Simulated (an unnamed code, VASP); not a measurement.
# AlGa2As3 in VASP and in the unnamed code

```
CELL_PARAMETERS angstrom
4.01006 0.00000 0.00000
-2.00503 3.47281 0.00000
0.00000 0.00000 19.64300
ATOMIC_POSITIONS crystal
Al 0.00000 0.00000 0.99997
Al 0.33333 0.66667 0.16700
As 0.66667 0.33333 0.20838
As 0.33333 0.66667 0.04168
As 0.00000 0.00000 0.37519
As 0.66667 0.33333 0.70811
As 0.33333 0.66667 0.54167
As 0.00000 0.00000 0.87486
Ga 0.66667 0.33333 0.33352
Ga 0.00000 0.00000 0.50009
Ga 0.33333 0.66667 0.66660
Ga 0.66667 0.33333 0.83292
```

Alike in both runs: functional r2SCAN; k mesh 12 × 12 × 2; occupations gaussian, width 0.02 eV; no spin polarisation.

The unnamed code relaxed the structure, and its values are those at the end. VASP's run is a single point on that final structure, the one shown.

|  | VASP | unnamed code |
| --- | --- | --- |
| version | VASP 6.6.1 | unnamed code |
| potentials or method | VASP PAW PBE potentials, release 64 (Al, As, Ga_d) | scalar-relativistic, plane waves, PAW |
| plane-wave cutoff (eV) | 550 | 500 |
| valence electrons in the cell | 88 | 148 |

|  | VASP | unnamed code | unnamed code less VASP |
| --- | --- | --- | --- |
| gap on the k mesh at the Fermi level (eV) | 1.25 | 1.27 | +0.016 |
| least direct gap on the mesh (eV) | 1.25 | 1.27 | +0.016 |
| pressure (GPa) | 0.0 | 0.0 | -0.05 |
| rms of the force components (eV/Å) | 0.004 | 0.001 | -0.0031 |

VASP's potentials were made for PBE, not for r2SCAN. VASP's potentials hold 88 valence electrons a cell and the unnamed code's 148, so a difference there can come from the potentials and not from the codes.

Cost of the runs:

- unnamed code: 5.6 min of wall time on 2 threads of an Arm Neoverse V2, started by `dft run input.yaml --threads 2 --pin off --max-ram 5120MiB --backend cpu --events-out ev --progress --plain --runs-dir out`.

Each run was timed once on a host shared with other jobs, which can slow it. The unnamed code's time covers its whole relaxation, of 4 steps. The unnamed code was a development build.
